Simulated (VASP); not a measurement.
Set up this calculation in VASP 6.6.1, as the native input.

| Item | Value |
| --- | --- |
| Task | single point |
| Functional | PBE |
| Potentials or basis | VASP PAW PBE potentials, release 64 (Si, W_sv) |
| Cutoff | 520 eV |
| k mesh | 6 × 6 × 6 |
| Occupations | gaussian, width 0.1 eV |
| Spin | no spin polarisation |
| Dipole correction | no |
| Further INCAR settings | ALGO = Normal; EDIFF = 1e-07; NBANDS = 41 |

The structure of Si4W lies in POSCAR:

```
Si4W
1.0
    3.1521763663     -3.7830886145      0.0000000000
    3.1521763663      3.7830886145      0.0000000000
    0.0000000000      0.0000000000      6.2378160090
Si W
8 2
Direct
    0.5039344462      0.7612566387      0.1405589151
    0.4960655538      0.2387433613      0.1405589151
    0.2387433613      0.4960655538      0.8594410849
    0.7612566387      0.5039344462      0.8594410849
    0.0039344462      0.2612566387      0.3594410849
    0.7387433613      0.9960655538      0.6405589151
    0.9960655538      0.7387433613      0.3594410849
    0.2612566387      0.0039344462      0.6405589151
    0.0000000000      0.0000000000      0.0000000000
    0.5000000000      0.5000000000      0.5000000000
```

These files were run (other wordings do the same):

INCAR

```
  PREC = Accurate
  ENCUT = 520
  EDIFF = 1E-7
  ISMEAR = 0
  SIGMA = 0.1
  LREAL = False
  LASPH = True
  NELM = 100
  ALGO = Normal
  ISIF = 2
  LWAVE = False
  LCHARG = False
  GGA = PE
  NBANDS = 41
```

KPOINTS

```
regular mesh
0
Gamma
  6 6 6
```

Potentials or basis: VASP PAW PBE potentials, release 64 (Si, W_sv).

Run with:

```sh
$ cat potpaw_PBE.64/Si/POTCAR potpaw_PBE.64/W_sv/POTCAR > POTCAR
$ mpirun -np 1 vasp_std > vasp.out
```

Results of the run:

```yaml
Pressure: 0.0 GPa
Largest_force: 0.013 eV/Å
Band_gap_on_the_k_mesh: zero (bands 30 and 31 overlap by 0.84 eV)
```

Caveat: spin-orbit coupling is left out, which moves the levels of the heavy elements.

Run time: 3.3 min on 1 thread of AMD EPYC 9R45 96-Core Processor (Zen 5) (shared host), peak memory 0.37 GiB.
